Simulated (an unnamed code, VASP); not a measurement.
**V in VASP and in the unnamed code**

```
V
1.0
    14.00000    0.00000    0.00000
     0.00000   14.40000    0.00000
     0.00000    0.00000   14.80000
V
1
Direct
  0.50000 0.50000 0.50000
```

Alike in both runs: task single point; functional PBEsol; k mesh 1 × 1 × 1; occupations fermi-dirac, width 0.01 eV; collinear spin.

|  | VASP | unnamed code |
| --- | --- | --- |
| version | VASP 6.6.1 | unnamed code |
| potentials or method | VASP PAW PBE potentials, release 64 (V_sv) | plane waves (420 eV) with PAW, scalar-relativistic |
| plane-wave cutoff (eV) | 450 | 420 |
| valence electrons in the cell | 13 | 13 |

|  | VASP | unnamed code | unnamed code less VASP |
| --- | --- | --- | --- |
| net moment per atom (μB) | 5.00 | 5.00 | 0.000 |
| size of the moment on the site where the two differ most (μB) | 3.50 | 5.00 | +1.495 |

VASP's potentials were made for PBE, not for PBEsol, and the unnamed code warns of the same on its side. Site moments also hang on the region over which each program counts them. The unnamed code's warnings: open shared shell at semilocal close.

How long it took:

|  | VASP | unnamed code |
| --- | --- | --- |
| wall time | not given | 44 s |
| run on | 8 cores (one MPI rank each) | 4 threads |
| processor | Intel Xeon Platinum 8488C (Sapphire Rapids) | Arm Neoverse V2 |
| launch command | `mpirun -np 8 vasp_gam > vasp.out` | `dft run input.yaml --threads 4 --pin off --max-ram 8192MiB --backend cpu --events-out ev --progress --plain --runs-dir out` |

Each run was timed once on a host shared with other jobs, which can slow it. A time includes anything else that the run computed. The unnamed code was a development build. These times show the scale of the cost.
